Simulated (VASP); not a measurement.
# CrH2ClF (P2_1) in VASP: single point with r2SCAN

Aim: the single point of CrH2ClF with r2SCAN.

All numbers are computed with VASP 6.6.1; they aren't measurements. Logs are shortened: lines on timing, memory, paths and dates and some standing lists are left out, and cuts for length are marked.

### 1 The cell of the first run

It takes space group P2_1 (No. 4, monoclinic). Conventional cell: a = 5.239 Å, b = 4.328 Å, c = 7.062 Å, α = 90.00°, β = 108.20°, γ = 90.00°. Within 1.5 Å of Cr (site symmetry 1) lie 2 H at 1.12 to 1.14 Å and 1 F at 1.43 Å. H (site symmetry 1) has 1 Cr at 1.14 Å within 1.5 Å. Within 1.5 Å of H (site symmetry 1) lie 1 Cr at 1.12 Å. Cl (site symmetry 1) has 1 Cr at 1.87 Å and 2 H at 2.46 to 2.47 Å within 2.5 Å. F (site symmetry 1) has 1 Cr at 1.43 Å within 1.9 Å.

### 2 Single point, r2SCAN

POSCAR

```
CrH2ClF
1.0
    7.0622625800      0.0000000000      0.0000000000
    0.0000000000      4.3282911900      0.0000000000
   -1.6368137200      0.0000000000      4.9769455100
Cr H Cl F
2 4 2 2
Direct
    0.1916000000      0.8602000000      0.3506000000
    0.8084000000      0.3602000000      0.6494000000
    0.1500000000      0.6089000000      0.2920000000
    0.8500000000      0.1089000000      0.7080000000
    0.2650000000      0.8940000000      0.5720000000
    0.7350000000      0.3940000000      0.4280000000
    0.3661000000      0.9939000000      0.1699000000
    0.6339000000      0.4939000000      0.8301000000
    0.0140000000      0.0425000000      0.2628000000
    0.9860000000      0.5425000000      0.7372000000
```

INCAR.step1

```
SYSTEM = CrH2ClF
ALGO = Normal ; EDIFF = 1E-4
ENCUT = 520 ; GGA = PE
ISMEAR = -1 ; LASPH = .TRUE.
LCHARG = .FALSE. ; LREAL = .FALSE.
LWAVE = .TRUE. ; NBANDS = 39
NELM = 100 ; PREC = Accurate
SIGMA = 0.0104
```

INCAR.step2

```
SYSTEM = CrH2ClF
ALGO = Normal ; EDIFF = 1E-7
ENCUT = 520 ; ISIF = 2
ISMEAR = -1 ; ISTART = 1
LASPH = .TRUE. ; LCHARG = .FALSE.
LMIXTAU = .TRUE. ; LREAL = .FALSE.
LWAVE = .FALSE. ; METAGGA = R2SCAN
NBANDS = 39 ; NELM = 100
PREC = Accurate ; SIGMA = 0.0104
```

KPOINTS

```
k-points
0
G
  4 6 5
  0 0 0
```

Potentials or basis: VASP PAW PBE potentials, release 64 (Cr_pv, H, Cl, F).

Launch:

```sh
$ cat potpaw_PBE.64/Cr_pv/POTCAR potpaw_PBE.64/H/POTCAR potpaw_PBE.64/Cl/POTCAR potpaw_PBE.64/F/POTCAR > POTCAR
$ cp INCAR.step1 INCAR
$ mpirun -np 1 vasp_std > vasp.out
$ cp INCAR.step2 INCAR
$ mpirun -np 1 vasp_std > vasp.out
```

OUTCAR:

```text
SYSTEM = CrH2ClF
   EDIFF = 1E-7
   ENCUT = 520
   ISIF = 2
   ISMEAR = -1
   ISTART = 1
   LASPH = .TRUE.
   LREAL = .FALSE.
   METAGGA = R2SCAN
   NELM = 100
   PREC = Accurate

 ion  position               nearest neighbor table
   1  0.192  0.860  0.351-   5 1.12   3 1.14   9 1.43   7 1.87
   2  0.808  0.360  0.649-   6 1.12   4 1.14  10 1.43   8 1.87
   3  0.150  0.609  0.292-   1 1.14
   4  0.850  0.109  0.708-   2 1.14
   5  0.265  0.894  0.572-   1 1.12
   6  0.735  0.394  0.428-   2 1.12
   7  0.366  0.994  0.170-   1 1.87
   8  0.634  0.494  0.830-   2 1.87
   9  0.014  0.042  0.263-   1 1.43
  10  0.986  0.542  0.737-   2 1.43

  LATTYP: Found a simple monoclinic cell.
 ALAT       =     5.2391932359
 B/A-ratio  =     0.8261369633
 C/A-ratio  =     1.3479675710
 COS(beta)  =    -0.3124171311

  Lattice vectors:

 A1 = (  -1.6368137200,   0.0000000000,   4.9769455100)
 A2 = (   0.0000000000,  -4.3282911900,   0.0000000000)
 A3 = (   7.0622625800,   0.0000000000,   0.0000000000)

Analysis of symmetry for initial positions (statically):
=====================================================================
 Subroutine PRICEL returns:
 Original cell was already a primitive cell.

 Routine SETGRP: Setting up the symmetry group for a
 simple monoclinic supercell.

 Subroutine GETGRP returns: Found  2 space group operations
 (whereof  1 operations were pure point group operations)
 out of a pool of  4 trial point group operations.

The static configuration has the point symmetry C_1 .
 The point group associated with its full space group is C_2 .

Analysis of symmetry for dynamics (positions and initial velocities):
=====================================================================
 Subroutine PRICEL returns:
 Original cell was already a primitive cell.

 Routine SETGRP: Setting up the symmetry group for a
 simple monoclinic supercell.

 Subroutine GETGRP returns: Found  2 space group operations
 (whereof  1 operations were pure point group operations)
 out of a pool of  4 trial point group operations.

The dynamic configuration has the point symmetry C_1 .
 The point group associated with its full space group is C_2 .

[... 117 lines left out ...]
   NSW    =      0    number of steps for IOM
   IBRION =     -1    ionic relax: 0-MD 1-quasi-New 2-CG
   NFREE  =      0    steps in history (QN), initial steepest desc. (CG)
   ISIF   =      2    stress and relaxation
   ISYM   =      2    0-nonsym 1-usesym 2-fastsym
   POTIM  = 0.5000    time-step for ionic-motion
   TEBEG  =    0.0;   TEEND  =   0.0 temperature during run
   PSTRESS=    0.0 pullay stress
   NELECT =      56.0000    total number of electrons
   NUPDOWN=      -1.0000    fix difference up-down
   EMIN   =  10.00;   EMAX   =-10.00  energy-range for DOS
   EFERMI =   0.00;   METHOD = LEGACY
   ISMEAR =    -1;   SIGMA  =   0.01  broadening in eV -4-tet -1-fermi 0-gaus
   EFERMI_NEDOS =   21; number of points for ismear=-14 and -15
   IALGO  =     38    algorithm
   IMIX   =      4    mixing-type and parameters
     AMIX     =   0.40;   BMIX     =  1.00
     AMIX_MAG =   1.60;   BMIX_MAG =  1.00
  volume/ion in A,a.u.               =      15.21       102.66
  Fermi-wavevector in a.u.,A,eV,Ry     =   1.173266  2.217151 18.729138  1.376553
  Thomas-Fermi vector in A             =   2.309682
   LORBIT       =      0    0 simple, 1 ext, 2 COOP (PROOUT), +10 PAW based schemes
   METAGGA = R2SCAN    functional components
   LHFCALC =     F    Hartree Fock is set to
   AEXX    =    0.0000 exact exchange contribution
   IVDW    =     0    specifies the selected vdW correction
   LEPSILON=     F    determine dielectric tensor
   LRPA    =     F    only Hartree local field effects (RPA)
 non-spin polarized calculation
  energy-cutoff  :      520.00
  volume of cell :      152.13
 maximum number of plane-waves:      4124
 NGX is ok and might be reduce to    54
   NGX = 27   NGY = 17   NGZ = 19

 number of electron      55.9999995 magnetization

 Free energy of the ion-electron system (eV)
  ---------------------------------------------------
  ext. energy  EPLUGINS =         0.00000000
  ---------------------------------------------------
  free energy    TOTEN  =       -48.92980128 eV

  energy without entropy =      -48.92643536  energy(sigma->0) =      -48.92811832

 E-fermi :   1.9441     XC(G=0):  -8.4302

 val. band max:        1.9400791143   @ k =   0.5000   0.1667   0.0000
 cond. band min:       1.9548509448   @ k =  -0.2500   0.0000   0.4000
 fundamental gap:      0.0147718305
 Fermi energy:         1.9440888667

 k-point     1 :       0.0000    0.0000    0.0000
  band No.  band energies     occupation
      1     -44.9941      2.00000
      2     -44.9927      2.00000
      3     -43.6914      2.00000
      4     -43.6912      2.00000
      5     -43.3514      2.00000
      6     -43.3513      2.00000
[... 997 lines left out ...]
     38       6.1602      0.00000
     39       8.3841      0.00000

 [... further k-points ...]

------------------------ aborting loop because EDIFF is reached ----------------------------------------

  FORCE on cell =-STRESS in cart. coord.  units (eV):
  Direction    XX          YY          ZZ          XY          YZ          ZX
  --------------------------------------------------------------------------------------
  -------------------------------------------------------------------------------------
  Total       55.6482078     50.8422451     48.6528028      0.0000000      0.0000000      8.6707353
  in kB      586.0552312    535.4415698    512.3836101      0.0000000      0.0000000     91.3152459
  external PRESSURE =     544.6268037 kB  Pullay stress =       0.0000000 kB

 VOLUME and BASIS-vectors are now :
 -----------------------------------------------------------------------------
  energy-cutoff  :      520.00
  volume of cell :      152.13
      direct lattice vectors                 reciprocal lattice vectors
     7.062262580  0.000000000  0.000000000     0.141597680  0.000000000  0.046568528
     0.000000000  4.328291190  0.000000000     0.000000000  0.231038060  0.000000000
    -1.636813720  0.000000000  4.976945510     0.000000000  0.000000000  0.200926451

 POSITION                                       TOTAL-FORCE (eV/Angst)
 -----------------------------------------------------------------------------------
      0.77926      3.72320      1.74492        10.269231      0.823250     -4.949746
      4.64619      1.55905      3.23203       -10.269231      0.823250      4.949746
      0.58139      2.63550      1.45327        -2.649226    -14.750221     -3.471947
      4.84406      0.47135      3.52368         2.649226    -14.750221      3.471947
      0.93524      3.86949      2.84681         2.234308      1.945667     16.694742
      4.49021      1.70535      2.13013        -2.234308      1.945667    -16.694742
      2.30740      4.30189      0.84558         6.212397      1.704864     -2.926626
      3.11805      2.13774      4.13136        -6.212397      1.704864      2.926626
     -0.33128      0.18395      1.30794       -15.850159     10.276439     -5.243082
      5.75673      2.34810      3.66900        15.850159     10.276439      5.243082
 -----------------------------------------------------------------------------------
    total drift:                                0.000000      0.013045      0.000000

  FREE ENERGIE OF THE ION-ELECTRON SYSTEM (eV)
  ---------------------------------------------------
  free  energy   TOTEN  =       -48.9298012829 eV

  energy  without entropy=      -48.9264353563  energy(sigma->0) =      -48.92811832
```

OUTCAR.step1:

```text
SYSTEM = CrH2ClF
   EDIFF = 1E-4
   ENCUT = 520
   GGA = PE
   ISMEAR = -1
   LASPH = .TRUE.
   LREAL = .FALSE.
   NELM = 100
[... 1263 lines left out ...]
      3.11805      2.13774      4.13136        -6.176252      1.789922      2.967933
     -0.33128      0.18395      1.30794       -15.651333     10.368958     -5.317313
      5.75673      2.34810      3.66900        15.651333     10.368958      5.317313
 -----------------------------------------------------------------------------------
    total drift:                                0.000000     -0.002196      0.000000

  FREE ENERGIE OF THE ION-ELECTRON SYSTEM (eV)
  ---------------------------------------------------
  free  energy   TOTEN  =       -26.2863088722 eV

  energy  without entropy=      -26.2825548976  energy(sigma->0) =      -26.28443188
```

It took 21 min on 1 thread of Intel Xeon Platinum 8488C (Sapphire Rapids), shared host; peak memory 0.43 GiB.

Results:

- Free energy: -48.9298 eV
- Pressure: 54.5 GPa
- Largest force: 19.604 eV/Å
- Band gap on the k mesh: zero (bands 28 and 29 overlap by 0.08 eV)

Forces on the atoms (eV/Å):
```
Cr   10.269   0.823  -4.950
Cr  -10.269   0.823   4.950
H    -2.649 -14.750  -3.472
H     2.649 -14.750   3.472
H     2.234   1.946  16.695
H    -2.234   1.946 -16.695
Cl    6.212   1.705  -2.927
Cl   -6.212   1.705   2.927
F   -15.850  10.276  -5.243
F    15.850  10.276   5.243
```

Levels at points of the mesh, in eV from the Fermi level:
```
           k point  band 24  band 25  band 26  band 27  band 28  band 29  band 30  band 31  band 32  band 33
(0.00, 0.00, 0.00)    -5.01    -4.48    -4.19    -0.28    -0.11     0.13     0.23     1.77     1.99     2.26
(0.50, 0.00, 0.00)    -4.93    -4.45    -4.27    -0.30     0.07     0.09     0.15     1.77     1.83     2.30
(0.00, 0.50, 0.00)    -5.26    -4.59    -4.59    -0.25    -0.25     0.10     0.10     1.94     1.94     2.61
(0.50, 0.50, 0.00)    -5.31    -4.58    -4.58    -0.25    -0.25     0.12     0.12     1.88     1.88     2.54
```

Caveat: atoms lie so close that the PAW spheres overlap strongly, which falsifies energies and pressures; the stress differs along the axes, from 51 to 59 GPa; the PAW data sets were made with another functional, which shifts forces and pressure a little; the run has no spin polarisation.
